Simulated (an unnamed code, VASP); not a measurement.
# TaOF3 in VASP and in the unnamed code

INCAR

```
ALGO = Normal ; EDIFF = 1E-6
ENCUT = 520 ; GGA = PE
GGA_COMPAT = False ; ISIF = 2
ISMEAR = 0 ; LASPH = True
LCHARG = False ; LREAL = False
LWAVE = False ; NBANDS = 28
NELM = 120 ; NELMDL = -8
PREC = Accurate ; SIGMA = 0.01
```

Contents of KPOINTS:

```
k-points
0
Gamma
  1 1 1
```

File POSCAR:

```
TaOF3
1.0
   11.8700000000      0.0000000000      0.0000000000
    0.0000000000     12.1100000000      0.0000000000
    0.0000000000      0.0000000000     11.2100000000
Ta O F
1 1 3
Direct
    0.5033614200      0.4999289800      0.5051231000
    0.6212165100      0.4999289800      0.4161222100
    0.5125518100      0.6282634200      0.5984870700
    0.3791069900      0.4999289800      0.4014273000
    0.5125518100      0.3715937200      0.5984870700
```

Input for the unnamed code:

```yaml
crystal:
  lattice:
    - [11.87, 0.0, 0.0]
    - [0.0, 12.11, 0.0]
    - [0.0, 0.0, 11.21]
  atoms:
    - { symbol: Ta, position: [0.50336142, 0.49992898, 0.5051231] }
    - { symbol: O, position: [0.62121651, 0.49992898, 0.41612221] }
    - { symbol: F, position: [0.51255181, 0.62826342, 0.59848707] }
    - { symbol: F, position: [0.37910699, 0.49992898, 0.4014273] }
    - { symbol: F, position: [0.51255181, 0.37159372, 0.59848707] }
basis:
  ecutwfc: 420
  ecutrho_ratio: 4
kpoints:
  mp_grid: { grid: [1, 1, 1] }
hamiltonian:
  xc: pbe
scf:
  occupations: { method: gaussian, width: 0.01 }
output:
  forces: true
  eigenvalues: true
  populations: true
```

Alike in both runs: task single point; functional PBE; k mesh 1 × 1 × 1; occupations gaussian, width 0.01 eV; no spin polarisation.

```csv
,VASP,unnamed code
version,VASP 6.6.1,unnamed code
potentials or method,"VASP PAW PBE potentials, release 64 (Ta_sv_GW, O, F)","scalar-relativistic, plane waves, PAW"
plane-wave cutoff (eV),520,420
valence electrons in the cell,40,40
```

```csv
,VASP,unnamed code,unnamed code less VASP
gap on the k mesh at the Fermi level (eV),6.02,6.02,+0.006
rms of the force components (eV/Å),0.123,0.059,-0.0637
```

Atom by atom the forces differ by 0.121 eV/Å (rms over components). With one functional, cell and mesh, what is left measures potentials, basis and numerics. The unnamed code's warnings: structure snapped to symmetry.

Neither program's run includes spin-orbit coupling.

Run times:

|  | VASP | unnamed code |
| --- | --- | --- |
| wall time | not given | 3.1 s |
| run on | 1 core | 2 threads |
| processor | Intel Xeon Platinum 8259CL (Skylake/Cascade Lake) | Arm Neoverse V2 |
| launch command | `mpirun -np 1 vasp_gam > vasp.out` | `dft run input.yaml --threads 2 --pin off --max-ram 5120MiB --backend cpu --events-out ev --progress --plain --runs-dir out` |

Each time is that of a single run on a host shared with other jobs, which can slow it. A run may also have computed things that aren't shown. The unnamed code was a development build.
